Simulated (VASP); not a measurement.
In3Se, 4 atoms in the cell. The structure is cubic, space group Pm-3m (No. 221). Conventional cell: a = 4.804 Å, b = 4.804 Å, c = 4.804 Å, α = 90.00°, β = 90.00°, γ = 90.00°. Within 4.5 Å of In (site symmetry 4/mmm) lie 8 In at 3.40 Å and 4 Se at 3.40 Å. Se (site symmetry m-3m) has 12 In at 3.40 Å within 4.5 Å. 

```yaml
Program: VASP 6.6.1
Task: vibrations by perturbation theory
Functional: PBEsol
Potentials_or_basis: VASP PAW PBE potentials, release 64 (In_d, Se)
Cutoff: 520 eV
k_mesh: 6 × 6 × 6
Occupations: fermi-dirac, width 0.05 eV
Spin: no spin polarisation
Dipole_correction: no
Further_INCAR_settings: ALGO = Normal; EDIFF = 1e-08; NBANDS = 30; IBRION = 8; NSW = 1
```

Potentials or basis: VASP PAW PBE potentials, release 64 (In_d, Se).

Run with:

```console
$ cat potpaw_PBE.64/In_d/POTCAR potpaw_PBE.64/Se/POTCAR > POTCAR
$ mpirun -np 1 vasp_std > vasp.out
```

Hardware: 1 thread of AMD EPYC 9R45 96-Core Processor (Zen 5), with other jobs on the host.

Task: How long does it take, and how much memory?

Result: Run time: 4.7 min on 1 thread of AMD EPYC 9R45 96-Core Processor (Zen 5), on a shared host, peak memory 0.52 GiB. Counts: scf iterations 55, k points 20.
